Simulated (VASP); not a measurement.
# AcSe (Fm-3m) in VASP: notebook

Runs on AcSe. Level: LDA. Tasks: single point.

Program: VASP 6.6.1. These are calculated values, not measurements. Logs are shortened: lines on timing, memory, paths and dates and some standing lists are left out, and cuts for length are marked.

**1. The cell of the first run**

The structure is cubic, space group Fm-3m (No. 225). The conventional cell has a = 6.496 Å, b = 6.496 Å, c = 6.496 Å, α = 90.00°, β = 90.00°, γ = 90.00°. Ac (site symmetry m-3m) has 6 Se at 3.25 Å within 4.3 Å. Within 4.3 Å of Se (site symmetry m-3m) lie 6 Ac at 3.25 Å.

**2. Single point, LDA**

Input file INCAR:

```
ALGO = Normal
EDIFF = 1E-6
ENCUT = 520
GGA = CA
ISIF = 2
ISMEAR = 0
LASPH = True
LCHARG = False
LREAL = False
LWAVE = False
NBANDS = 16
NELM = 100
PREC = Accurate
SIGMA = 0.05
```

Input file KPOINTS:

```
k-points
0
Gamma
  8 8 8
```

Input file POSCAR:

```
AcSe
1.0
    0.0000000000      3.2478376148      3.2478376148
    3.2478376148      0.0000000000      3.2478376148
    3.2478376148      3.2478376148      0.0000000000
Ac Se
1 1
Direct
    0.5000000000      0.5000000000      0.5000000000
    0.0000000000      0.0000000000      0.0000000000
```

Potentials or basis: VASP PAW LDA potentials, release 64 (Ac, Se).

Command:

```console
cat potpaw_LDA.64/Ac/POTCAR potpaw_LDA.64/Se/POTCAR > POTCAR
mpirun -np 1 vasp_std > vasp.out
```

OUTCAR:

```text
EDIFF = 1E-6
   ENCUT = 520
   GGA = CA
   ISIF = 2
   ISMEAR = 0
   LASPH = True
   LREAL = False
   NELM = 100
   PREC = Accurate

 ion  position               nearest neighbor table
   1  0.500  0.500  0.500-
   2  0.000  0.000  0.000-

  LATTYP: Found a face centered cubic cell.
 ALAT       =     6.4956752296

  Lattice vectors:

 A1 = (   0.0000000000,   3.2478376148,   3.2478376148)
 A2 = (   3.2478376148,   0.0000000000,   3.2478376148)
 A3 = (   3.2478376148,   3.2478376148,   0.0000000000)

Analysis of symmetry for initial positions (statically):
=====================================================================
 Subroutine PRICEL returns:
 Original cell was already a primitive cell.

 Routine SETGRP: Setting up the symmetry group for a
 face centered cubic supercell.

 Subroutine GETGRP returns: Found 48 space group operations
 (whereof 48 operations were pure point group operations)
 out of a pool of 48 trial point group operations.

The static configuration has the point symmetry O_h .

Analysis of symmetry for dynamics (positions and initial velocities):
=====================================================================
 Subroutine PRICEL returns:
 Original cell was already a primitive cell.

 Routine SETGRP: Setting up the symmetry group for a
 face centered cubic supercell.

 Subroutine GETGRP returns: Found 48 space group operations
 (whereof 48 operations were pure point group operations)
 out of a pool of 48 trial point group operations.

The dynamic configuration has the point symmetry O_h .

 Subroutine INISYM returns: Found 48 space group operations
 (whereof 48 operations are pure point group operations),
 and found     1 'primitive' translations

----------------------------------------------------------------------------------------

                                     Primitive cell

  volume of cell :      68.5193

  direct lattice vectors                    reciprocal lattice vectors
     0.000000000  3.247837615  3.247837615    -0.153948583  0.153948583  0.153948583
     3.247837615  0.000000000  3.247837615     0.153948583 -0.153948583  0.153948583
     3.247837615  3.247837615  0.000000000     0.153948583  0.153948583 -0.153948583

  length of vectors
     4.593136003  4.593136003  4.593136003     0.266646768  0.266646768  0.266646768

[... 73 lines left out ...]
   ICHARG =      2    charge: 1-file 2-atom 10-const
   ISPIN  =      1    spin polarized calculation?
   LNONCOLLINEAR =      F non collinear calculations
   LSORBIT =      F    spin-orbit coupling
   LASPH  =      T    aspherical Exc in radial PAW
   ENCUT  =  520.0 eV  38.22 Ry    6.18 a.u.   8.54  8.54  8.54*2*pi/ulx,y,z
   NELM   =    100;   NELMIN=  2; NELMDL= -5     # of ELM steps
   EDIFF  = 0.1E-05   stopping-criterion for ELM
   LREAL  =      F    real-space projection
   EDIFFG = 0.1E-04   stopping-criterion for IOM
   NSW    =      0    number of steps for IOM
   IBRION =     -1    ionic relax: 0-MD 1-quasi-New 2-CG
   NFREE  =      0    steps in history (QN), initial steepest desc. (CG)
   ISIF   =      2    stress and relaxation
   ISYM   =      2    0-nonsym 1-usesym 2-fastsym
   POTIM  = 0.5000    time-step for ionic-motion
   TEBEG  =    0.0;   TEEND  =   0.0 temperature during run
   PSTRESS=    0.0 pullay stress
   NELECT =      17.0000    total number of electrons
   NUPDOWN=      -1.0000    fix difference up-down
   EMIN   =  10.00;   EMAX   =-10.00  energy-range for DOS
[... 5 lines left out ...]
     AMIX     =   0.40;   BMIX     =  1.00
     AMIX_MAG =   1.60;   BMIX_MAG =  1.00
  volume/ion in A,a.u.               =      34.26       231.20
  Fermi-wavevector in a.u.,A,eV,Ry     =   1.028695  1.943953 14.397881  1.058214
  Thomas-Fermi vector in A             =   2.162705
   LORBIT       =      0    0 simple, 1 ext, 2 COOP (PROOUT), +10 PAW based schemes
   GGA     = CA    functional components
   LHFCALC =     F    Hartree Fock is set to
   AEXX    =    0.0000 exact exchange contribution
   IVDW    =     0    specifies the selected vdW correction
   LEPSILON=     F    determine dielectric tensor
   LRPA    =     F    only Hartree local field effects (RPA)
 non-spin polarized calculation
 Gauss-broadening in eV      SIGMA  =   0.05
  energy-cutoff  :      520.00
  volume of cell :       68.52
 maximum number of plane-waves:      1868
 NGX is ok and might be reduce to    36
   NGX = 17   NGY = 17   NGZ = 17

 number of electron      17.0000000 magnetization

 Free energy of the ion-electron system (eV)
  ---------------------------------------------------
  ext. energy  EPLUGINS =         0.00000000
  ---------------------------------------------------
  free energy    TOTEN  =       -12.45569051 eV

  energy without entropy =      -12.45455022  energy(sigma->0) =      -12.45512037

 E-fermi :   6.1092     XC(G=0):  -9.6044

 val. band max:        6.0553037680   @ k =   0.1250   0.1250   0.0000
 cond. band min:       6.1400196438   @ k =   0.3750   0.1250   0.0000
 fundamental gap:      0.0847158758
 Fermi energy:         6.1091539286

 k-point     1 :       0.0000    0.0000    0.0000
  band No.  band energies     occupation
      1     -30.0923      2.00000
      2      -9.7354      2.00000
      3      -9.7354      2.00000
      4      -9.7354      2.00000
      5      -7.9191      2.00000
      6       2.9646      2.00000
[... 433 lines left out ...]
      3      -9.9019      2.00000
      4      -9.8230      2.00000
      5      -7.0905      2.00000
      6       1.1295      2.00000
[... 8 lines left out ...]
     15      10.2537      0.00000
     16      10.2598      0.00000

 [... further k-points ...]

------------------------ aborting loop because EDIFF is reached ----------------------------------------

  FORCE on cell =-STRESS in cart. coord.  units (eV):
  Direction    XX          YY          ZZ          XY          YZ          ZX
  --------------------------------------------------------------------------------------
  -------------------------------------------------------------------------------------
  Total       -3.2147594     -3.2147594     -3.2147594     -0.0000000      0.0000000     -0.0000000
  in kB      -75.1702754    -75.1702754    -75.1702754     -0.0000000      0.0000000     -0.0000000
  external PRESSURE =     -75.1702754 kB  Pullay stress =       0.0000000 kB

 VOLUME and BASIS-vectors are now :
 -----------------------------------------------------------------------------
  energy-cutoff  :      520.00
  volume of cell :       68.52
      direct lattice vectors                 reciprocal lattice vectors
     0.000000000  3.247837615  3.247837615    -0.153948583  0.153948583  0.153948583
     3.247837615  0.000000000  3.247837615     0.153948583 -0.153948583  0.153948583
     3.247837615  3.247837615  0.000000000     0.153948583  0.153948583 -0.153948583

 POSITION                                       TOTAL-FORCE (eV/Angst)
 -----------------------------------------------------------------------------------
      3.24784      3.24784      3.24784         0.000000      0.000000      0.000000
      0.00000      0.00000      0.00000         0.000000     -0.000000     -0.000000
 -----------------------------------------------------------------------------------
    total drift:                                0.000000      0.000000      0.000000

  FREE ENERGIE OF THE ION-ELECTRON SYSTEM (eV)
  ---------------------------------------------------
  free  energy   TOTEN  =       -12.4556905137 eV

  energy  without entropy=      -12.4545502191  energy(sigma->0) =      -12.45512037
```

stdout:

```text
POSCAR found type information on POSCAR AcSe
 POSCAR found :  2 types and       2 ions
 scaLAPACK will be used
 LDA part: xc-table for (Slater(with rela. corr.)+CA(PZ))
 , standard interpolation
 POSCAR, INCAR and KPOINTS ok, starting setup
 FFT: planning ... GRIDC
 FFT: planning ... GRID_SOFT
 FFT: planning ... GRID
 WAVECAR not read
 entering main loop
```

It took 32 s on 1 thread of Intel Xeon Platinum 8259CL at 2.50GHz (Skylake/Cascade Lake), shared host; peak memory 0.2 GiB.

What came out:

```
Free energy            : -12.4557 eV
Pressure               : -7.5 GPa
Band gap on the k mesh : zero (an odd number of electrons rules out a gap without spin polarisation)
```

Levels at points of the mesh, in eV from the Fermi level:
```tsv
k point	band 6	band 7	band 8	band 9	band 10	band 11	band 12	band 13
(0.00, 0.00, 0.00)	-3.14	-3.14	-3.14	-0.68	0.18	0.18	0.18	1.13
(0.50, 0.00, 0.00)	-5.53	-4.30	-4.30	1.46	2.22	2.70	2.70	3.00
(0.50, 0.50, 0.00)	-3.68	-3.26	-3.26	-1.57	1.79	2.34	3.29	3.48
```

Caveat: the cell stands under tension; spin-orbit coupling is left out, which moves the levels of the heavy elements; an odd number of electrons without spin polarisation forces a metal; a magnetic or distorted state may lie lower.

**3. Single point, LDA (30.80 Å³/atom)**

This run uses another cell than the first one, of 30.80 Å³/atom.

Input file INCAR:

```
PREC = Accurate
ENCUT = 520
EDIFF = 1E-6
ISMEAR = 0
SIGMA = 0.05
LREAL = False
LASPH = True
NELM = 60
ALGO = Normal
ISIF = 2
LWAVE = False
LCHARG = False
NBANDS = 16
```

Input file KPOINTS:

```
regular mesh
0
Gamma
  8 8 8
```

Input file POSCAR:

```
AcSe
1.0
    0.0000000000      3.1344603256      3.1344603256
    3.1344603256      0.0000000000      3.1344603256
    3.1344603256      3.1344603256      0.0000000000
Ac Se
1 1
Direct
    0.5000000000      0.5000000000      0.5000000000
    0.0000000000      0.0000000000      0.0000000000
```

Potentials or basis: VASP PAW LDA potentials, release 64 (Ac, Se).

Command:

```console
cat potpaw_LDA.64/Ac/POTCAR potpaw_LDA.64/Se/POTCAR > POTCAR
mpirun -np 1 vasp_std > vasp.out
```

Wall time 29 s (1 thread of Intel Xeon Platinum 8259CL at 2.50GHz (Skylake/Cascade Lake), shared host); peak memory 0.2 GiB.

Results (log left out):

```
Free energy            : -12.6910 eV
Pressure               : -2.6 GPa
Band gap on the k mesh : zero (an odd number of electrons rules out a gap without spin polarisation)
```

Levels at points of the mesh, in eV from the Fermi level:
| k point | band 6 | band 7 | band 8 | band 9 | band 10 | band 11 | band 12 | band 13 |
| --- | --- | --- | --- | --- | --- | --- | --- | --- |
| (0.00, 0.00, 0.00) | -3.21 | -3.21 | -3.21 | -0.19 | 0.15 | 0.15 | 0.15 | 1.26 |
| (0.50, 0.00, 0.00) | -5.85 | -4.56 | -4.56 | 1.58 | 2.59 | 3.09 | 3.09 | 3.14 |
| (0.50, 0.50, 0.00) | -3.53 | -3.23 | -3.23 | -1.82 | 2.44 | 2.65 | 3.54 | 3.91 |

Caveat: spin-orbit coupling is left out, which moves the levels of the heavy elements; an odd number of electrons without spin polarisation forces a metal; a magnetic or distorted state may lie lower.

The gap in the log of VASP goes by the Fermi energy; the results here count the filled bands.